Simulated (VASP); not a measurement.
**HgTe: single point with PBEsol**

Crystal: HgTe.

```
Hg Te
1.0
     0.00000    3.25491    3.25491
     3.25491    0.00000    3.25491
     3.25491    3.25491    0.00000
Hg Te
1 1
Direct
  0.00000 0.00000 0.00000
  0.75000 0.75000 0.75000
```

```yaml
Program: VASP 6.6.1
Task: single point
Functional: PBEsol
Potentials_or_basis: VASP PAW PBE potentials, release 64 (Hg, Te)
Cutoff: 500 eV
k_mesh: 10 × 10 × 10
Occupations: fermi-dirac, width 0.1 eV
Spin: no spin polarisation
Dipole_correction: no
Further_INCAR_settings: ALGO = Normal; EDIFF = 1e-06; NBANDS = 16
```

The pressure is 0.1 GPa and the band gap on the k mesh is zero (filled and empty bands touch).

Levels at points of the mesh, in eV from the Fermi level:
```
           k point  band 6  band 7  band 8  band 9  band 10  band 11  band 12  band 13
(0.00, 0.00, 0.00)   -6.91   -1.05   -0.20   -0.20    -0.20     4.02     4.02     4.02
(0.50, 0.00, 0.00)   -6.62   -5.60   -1.15   -1.15     0.44     4.80     4.80     6.53
(0.50, 0.50, 0.00)   -6.49   -5.55   -2.40   -2.40     1.65     2.24     7.82     8.53
```

Wall time 39 s on 1 thread of Intel Xeon 8481C (shared host), peak memory 0.23 GiB.

Caveat: semilocal functionals underestimate gaps, and a narrow one can read as zero; the PAW data sets were made with another functional, which shifts forces and pressure a little; spin-orbit coupling is left out, which moves the levels of the heavy elements.
